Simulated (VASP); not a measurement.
Here is a VASP 6.6.1 calculation.

The input INCAR:

```
PREC = Accurate
ENCUT = 400
EDIFF = 1E-8
ISMEAR = -1
SIGMA = 0.08
LREAL = False
LASPH = True
NELM = 120
ALGO = Normal
ISIF = 2
LWAVE = False
LCHARG = False
GGA = PS
LEFG = True
NBANDS = 22
GGA_COMPAT = False
```

Contents of KPOINTS:

```
regular mesh
0
Gamma
  9 9 3
```

The input POSCAR:

```
Bi
1.0
    4.6297803057      0.0000000000      0.0000000000
   -2.3148901529      4.0095073588      0.0000000000
    0.0000000000      0.0000000000     11.8290000000
Bi
2
Direct
    0.3333333333      0.6666666667      0.2500000000
    0.6666666667      0.3333333333      0.7500000000
```

Potentials or basis: VASP PAW PBE potentials, release 64 (Bi_d).

Command:

```sh
$ cat potpaw_PBE.64/Bi_d/POTCAR > POTCAR
$ mpirun -np 1 vasp_std > vasp.out
```

**Question.** What does it give for the band gap on the k mesh?

**Answer.** Zero (bands 15 and 16 overlap by 1.93 eV).

**Question.** What does it give for the pressure?

**Answer.** -3.2 GPa.

Electric field gradients, principal values (V/Å²):
```csv
atom,least,middle,greatest (by size)
1 Bi,116.559,116.560,-233.119
2 Bi,116.559,116.560,-233.119
```

Caveat: the cell differs from its parent crystal (equal xx and yy strain of +2 %); the cell stands under tension; without QUAD_EFG the Cq values of the log hold for a quadrupole moment of 1 mb, not for the nuclei; the PAW data sets were made with another functional, which shifts forces and pressure a little; spin-orbit coupling is left out, which moves the levels of the heavy elements.

The VASP run behind this (2 atoms in its input) took 1.7 min of wall time on one MPI rank of Intel Xeon 8481C. The host was shared with other jobs, which can slow a run.
